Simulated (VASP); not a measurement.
# W2CO2 in VASP: a series of runs

W2CO2 is run at these levels: PBE+D3(BJ); tasks: relaxation of the atoms, single point.

Program: VASP 6.6.1. These are calculated values, not measurements. Logs are shortened: lines on timing, memory, paths and dates and some standing lists are left out, and cuts for length are marked.

### Step 1. The cell of the first run

The cell holds a slab with vacuum, 5 atoms: a = 2.971 Å, b = 2.971 Å, c = 34.000 Å, α = 90.00°, β = 90.00°, γ = 120.00°.

### Step 2. Relaxation of the atoms, PBE+D3(BJ) (biaxial strain -0.040)

INCAR reads:

```
SYSTEM = W2CO2
  ALGO = Normal
  DIPOL = 0.5 0.5 0.500
  EDIFF = 1E-6
  EDIFFG = -0.01
  ENCUT = 520
  GGA = PE
  IBRION = 2
  IDIPOL = 3
  ISIF = 2
  ISMEAR = 0
  IVDW = 12
  LASPH = .TRUE.
  LCHARG = .FALSE.
  LDIPOL = .TRUE.
  LREAL = .FALSE.
  LWAVE = .FALSE.
  NELM = 100
  NSW = 60
  PREC = Accurate
  SIGMA = 0.1
```

KPOINTS reads:

```
k-points
0
G
  15 15 1
  0 0 0
```

POSCAR reads:

```
W2CO2
1.0
    2.9706377278      0.0000000000      0.0000000000
   -1.4853188639      2.5726477377      0.0000000000
    0.0000000000      0.0000000000     34.0000000000
W C O
2 1 2
Direct
    0.3333333333      0.6666666667      0.5325549731
    0.6666666667      0.3333333333      0.4674450269
    0.0000000000      0.0000000000      0.5000000000
    0.6666666667      0.3333333333      0.5660973764
    0.3333333333      0.6666666667      0.4339026236
```

Potentials or basis: VASP PAW PBE potentials, release 64 (W_sv, C, O).

The run is started by

```console
$ cat potpaw_PBE.64/W_sv/POTCAR potpaw_PBE.64/C/POTCAR potpaw_PBE.64/O/POTCAR > POTCAR
$ mpirun -np 1 vasp_std > vasp.out
```

OUTCAR:

```text
SYSTEM = W2CO2
   EDIFF = 1E-6
   EDIFFG = -0.01
   ENCUT = 520
   GGA = PE
   IBRION = 2
   ISIF = 2
   ISMEAR = 0
   IVDW = 12
   LASPH = .TRUE.
   LREAL = .FALSE.
   NELM = 100
   NSW = 60
   PREC = Accurate
 IVDW          = 12

 ion  position               nearest neighbor table
   1  0.333  0.667  0.533-   3 2.04   3 2.04   3 2.04   4 2.06   4 2.06   4 2.06   2 2.80   2 2.80
                             2 2.80
   2  0.667  0.333  0.467-   3 2.04   3 2.04   3 2.04   5 2.06   5 2.06   5 2.06   1 2.80   1 2.80
                             1 2.80
   3  0.000  0.000  0.500-   1 2.04   2 2.04   1 2.04   2 2.04   2 2.04   1 2.04
   4  0.667  0.333  0.566-   1 2.06   1 2.06   1 2.06
   5  0.333  0.667  0.434-   2 2.06   2 2.06   2 2.06

  LATTYP: Found a hexagonal cell.
 ALAT       =     2.9706377278
 C/A-ratio  =    11.4453538652

  Lattice vectors:

 A1 = (   2.9706377278,   0.0000000000,   0.0000000000)
 A2 = (  -1.4853188639,   2.5726477377,   0.0000000000)
 A3 = (   0.0000000000,   0.0000000000,  34.0000000000)

Analysis of symmetry for initial positions (statically):
=====================================================================
 Subroutine PRICEL returns:
 Original cell was already a primitive cell.

 Routine SETGRP: Setting up the symmetry group for a
 hexagonal supercell.

 Subroutine GETGRP returns: Found 12 space group operations
 (whereof 12 operations were pure point group operations)
 out of a pool of 24 trial point group operations.

The static configuration has the point symmetry D_3d.

Analysis of symmetry for dynamics (positions and initial velocities):
=====================================================================
 Subroutine PRICEL returns:
 Original cell was already a primitive cell.

 Routine SETGRP: Setting up the symmetry group for a
 hexagonal supercell.

 Subroutine GETGRP returns: Found 12 space group operations
 (whereof 12 operations were pure point group operations)
 out of a pool of 24 trial point group operations.

The dynamic configuration has the point symmetry D_3d.

 Subroutine INISYM returns: Found 12 space group operations
 (whereof 12 operations are pure point group operations),
 and found     1 'primitive' translations

----------------------------------------------------------------------------------------

                                     Primitive cell

  volume of cell :     259.8418

  direct lattice vectors                    reciprocal lattice vectors
     2.970637728  0.000000000  0.000000000     0.336628055  0.194352298  0.000000000
    -1.485318864  2.572647738  0.000000000     0.000000000  0.388704596  0.000000000
     0.000000000  0.000000000 34.000000000     0.000000000  0.000000000  0.029411765

  length of vectors
     2.970637728  2.970637728 34.000000000     0.388704596  0.388704596  0.029411765
[... 111 lines left out ...]
   LORBIT       =      0    0 simple, 1 ext, 2 COOP (PROOUT), +10 PAW based schemes
   GGA     = PE    functional components
   LHFCALC =     F    Hartree Fock is set to
   AEXX    =    0.0000 exact exchange contribution
   IVDW    =    12    specifies the selected vdW correction
   LEPSILON=     F    determine dielectric tensor
   LRPA    =     F    only Hartree local field effects (RPA)
 conjugate gradient relaxation of ions
 non-spin polarized calculation
 Gauss-broadening in eV      SIGMA  =   0.10
  energy-cutoff  :      520.00
  volume of cell :      259.84
 maximum number of plane-waves:      7123
 NGX is ok and might be reduce to    24
   NGX = 11   NGY = 11   NGZ =127

--------------------------------------- Ionic step        1  -------------------------------------------

 number of electron      44.0000004 magnetization

 Free energy of the ion-electron system (eV)
  ---------------------------------------------------
  ext. energy  EPLUGINS =         0.00000000
  ---------------------------------------------------
  free energy    TOTEN  =       -48.64732707 eV

  energy without entropy =      -48.64184780  energy(sigma->0) =      -48.64458743

------------------------ aborting loop because EDIFF is reached ----------------------------------------

 Edisp (eV)   -1.27659

 E8    (eV) :    -0.5921
[... 114 lines left out ...]
  FREE ENERGIE OF THE ION-ELECTRON SYSTEM (eV)
  ---------------------------------------------------
  free  energy   TOTEN  =       -50.0663231383 eV

  energy  without entropy=      -50.0594360259  energy(sigma->0) =      -50.06287958

[... ionic steps 4 to 9 ...]

--------------------------------------- Ionic step       10  -------------------------------------------

 number of electron      44.0000001 magnetization

 dipolmoment           0.000000      0.000000     -0.000000 electrons x Angstroem

------------------------ aborting loop because EDIFF is reached ----------------------------------------

 Edisp (eV)   -1.24734

 E8    (eV) :    -0.5786
[... 77 lines left out ...]
--------------------------------------- Ionic step       12  -------------------------------------------

 number of electron      44.0000001 magnetization

 dipolmoment           0.000000      0.000000      0.000000 electrons x Angstroem

 Free energy of the ion-electron system (eV)
  ---------------------------------------------------
  ext. energy  EPLUGINS =         0.00000000
  ---------------------------------------------------
  free energy    TOTEN  =       -48.84289759 eV

  energy without entropy =      -48.83210842  energy(sigma->0) =      -48.83750300

 E-fermi :  -2.6911     XC(G=0):  -2.9057

 val. band max:       -2.7269334266   @ k =   0.4667   0.0667   0.0000
 cond. band min:      -2.6909601723   @ k =   0.4000   0.0667   0.0000
 fundamental gap:      0.0359732544
 Fermi energy:        -2.6910562846

 k-point     1 :       0.0000    0.0000    0.0000
  band No.  band energies     occupation
      1     -78.6637      2.00000
      2     -78.6209      2.00000
      3     -43.2463      2.00000
      4     -42.7132      2.00000
      5     -42.6445      2.00000
      6     -42.6445      2.00000
[... 685 lines left out ...]
     25      -0.8311      0.00000
     26      -0.6877      0.00000

 [... further k-points ...]

------------------------ aborting loop because EDIFF is reached ----------------------------------------

 vacuum level on the upper side and lower side of the slab       (xc-potential included)        -0.125        -0.125

 Edisp (eV)   -1.24763

 E8    (eV) :    -0.5787

  FORCE on cell =-STRESS in cart. coord.  units (eV):
  Direction    XX          YY          ZZ          XY          YZ          ZX
  --------------------------------------------------------------------------------------
  -------------------------------------------------------------------------------------
  Total       6.35705     6.35705    -0.05011    -0.00000     0.00000     0.00000
  in kB      39.19743    39.19743    -0.30900    -0.00000     0.00000     0.00000
  external pressure =       26.03 kB  Pullay stress =        0.00 kB
[... 20 lines left out ...]
  FREE ENERGIE OF THE ION-ELECTRON SYSTEM (eV)
  ---------------------------------------------------
  free  energy   TOTEN  =       -50.0905258981 eV

  energy  without entropy=      -50.0797367362  energy(sigma->0) =      -50.08513132

 reached required accuracy - stopping structural energy minimisation

 vacuum level on the upper side and lower side of the slab         3.090         3.090
```

OSZICAR:

```text
N       E                     dE             d eps       ncg     rms          rms(c)
DAV:   1     0.451990855155E+03    0.45199E+03   -0.25007E+04  1852   0.141E+03
DAV:   2    -0.160913429552E+02   -0.46808E+03   -0.46203E+03  1826   0.378E+02
DAV:   3    -0.564129414155E+02   -0.40322E+02   -0.39570E+02  1656   0.115E+02
[... 142 lines left out ...]
       N       E                     dE             d eps       ncg     rms          rms(c)
DAV:   1    -0.488427820806E+02    0.42463E-03   -0.47996E-02  1404   0.173E+00    0.785E-02
DAV:   2    -0.488429083341E+02   -0.12625E-03   -0.14921E-03  1470   0.257E-01    0.408E-02
DAV:   3    -0.488428976574E+02    0.10677E-04   -0.11763E-04  1806   0.874E-02    0.223E-02
DAV:   4    -0.488428979038E+02   -0.24639E-06   -0.26740E-05  1480   0.318E-02    0.478E-03
DAV:   5    -0.488428975857E+02    0.31808E-06   -0.21316E-06  1150   0.116E-02
  12 F= -.50090526E+02 E0= -.50085131E+02  d E =-.191557E-04
```

CONTCAR:

```text
W2CO2
   1.00000000000000
     2.9706377277999998    0.0000000000000000    0.0000000000000000
    -1.4853188638999999    2.5726477377000001    0.0000000000000000
     0.0000000000000000    0.0000000000000000   34.0000000000000000
  W               C               O
     2     1     2
Direct
     0.3333333332999970    0.6666666667000030    0.5347923809280178
     0.6666666667000030    0.3333333332999970    0.4652076190719822
     0.0000000000000000    0.0000000000000000    0.5000000000000000
     0.6666666667000030    0.3333333332999970    0.5702634106781013
     0.3333333332999970    0.6666666667000030    0.4297365893218987

  0.00000000E+00  0.00000000E+00  0.00000000E+00
  0.00000000E+00  0.00000000E+00  0.00000000E+00
  0.00000000E+00  0.00000000E+00  0.00000000E+00
  0.00000000E+00  0.00000000E+00  0.00000000E+00
  0.00000000E+00  0.00000000E+00  0.00000000E+00
```

Wall time 31 min (1 thread of Intel Xeon Platinum 8259CL at 2.50GHz (Skylake/Cascade Lake), shared host); peak memory 0.53 GiB.

Results:

```yaml
Free_energy: -50.0905 eV
Energy_gained_by_relaxing: 33.3 meV/atom
Ionic_steps: 12
Largest_force_after_relaxing: 0.008 eV/Å
Band_gap_on_the_k_mesh: zero (band 22 reaches -2.38 eV, above the bottom of band 23 at -4.15 eV)
Dispersion_energy_per_atom: -0.250 eV
```

Forces on the atoms (eV/Å):
```
W    0.000  0.000 -0.006
W    0.000  0.000  0.006
C    0.000  0.000  0.000
O    0.000  0.000  0.008
O    0.000  0.000 -0.008
```

The path:
```
step  energy change (eV)  largest force (eV/Å)  pressure (GPa)
   1              0.0000                1.3371            6.63
   2             -0.1218                0.5900            4.93
   3             -0.1424                0.7951            3.88
   4             -0.1612                0.3121            3.04
   5             -0.1633                0.1334            3.29
   6             -0.1634                0.1603            3.25
   7             -0.1655                0.0452            2.98
   8             -0.1660                0.1049            2.77
   9             -0.1666                0.0134            2.51
  10             -0.1666                0.0191            2.56
  11             -0.1666                0.0188            2.55
  12             -0.1666                0.0077            2.60
```

Final structure:
```
W C O
1.0
     2.97064    0.00000    0.00000
    -1.48532    2.57265    0.00000
     0.00000    0.00000   34.00000
W C O
2 1 2
Direct
  0.33333 0.66667 0.53479
  0.66667 0.33333 0.46521
  0.00000 0.00000 0.50000
  0.66667 0.33333 0.57026
  0.33333 0.66667 0.42974
```

Caveat: the cell differs from its parent crystal (biaxial strain -0.040); spin-orbit coupling is left out, which moves the levels of the heavy elements.

### Step 3. Single point, PBE+D3(BJ) (biaxial strain +0.040, then relaxed in part)

INCAR reads:

```
ALGO = Normal ; DIPOL = 0.5 0.5 0.500
EDIFF = 1E-6 ; ENCUT = 520
GGA = PE ; IDIPOL = 3
ISIF = 2 ; ISMEAR = 0
IVDW = 12 ; LASPH = T
LCHARG = F ; LDIPOL = T
LREAL = F ; LWAVE = F
NBANDS = 30 ; NELM = 100
PREC = Accurate ; SIGMA = 0.1
```

KPOINTS reads:

```
k-points
0
Gamma
  15 15 1
```

POSCAR reads:

```
W2CO2
1.0
    3.2181908717      0.0000000000      0.0000000000
   -1.6090954359      2.7870350491      0.0000000000
    0.0000000000      0.0000000000     34.0000000000
W C O
2 1 2
Direct
    0.3333333333      0.6666666667      0.5315842593
    0.6666666667      0.3333333333      0.4684157407
    0.0000000000      0.0000000000      0.5000000000
    0.6666666667      0.3333333333      0.5636170853
    0.3333333333      0.6666666667      0.4363829147
```

Potentials or basis: VASP PAW PBE potentials, release 64 (W_sv, C, O).

The run is started by

```console
$ cat potpaw_PBE.64/W_sv/POTCAR potpaw_PBE.64/C/POTCAR potpaw_PBE.64/O/POTCAR > POTCAR
$ mpirun -np 1 vasp_std > vasp.out
```

It took 5.3 min on 1 thread of Intel Xeon Platinum 8259CL at 2.50GHz (Skylake/Cascade Lake), shared host; peak memory 0.53 GiB.

It converged, with:

```yaml
Free_energy: -50.1827 eV
Largest_force: 0.082 eV/Å
Band_gap_on_the_k_mesh: zero (band 22 reaches -3.07 eV, above the bottom of band 23 at -3.85 eV)
Dispersion_energy_per_atom: -0.218 eV
```

Forces on the atoms (eV/Å):
```
W    0.000  0.000 -0.009
W    0.000  0.000  0.009
C    0.000  0.000  0.000
O    0.000  0.000  0.082
O    0.000  0.000 -0.082
```

Levels at points of the mesh, in eV from the Fermi level:
| k point | band 19 | band 20 | band 21 | band 22 | band 23 | band 24 | band 25 | band 26 |
| --- | --- | --- | --- | --- | --- | --- | --- | --- |
| (0.00, 0.00, 0.00) | -2.47 | -2.42 | -2.42 | -2.37 | -0.36 | 1.09 | 1.09 | 1.58 |

Caveat: the cell differs from its parent crystal (biaxial strain +0.040, then relaxed in part); spin-orbit coupling is left out, which moves the levels of the heavy elements.
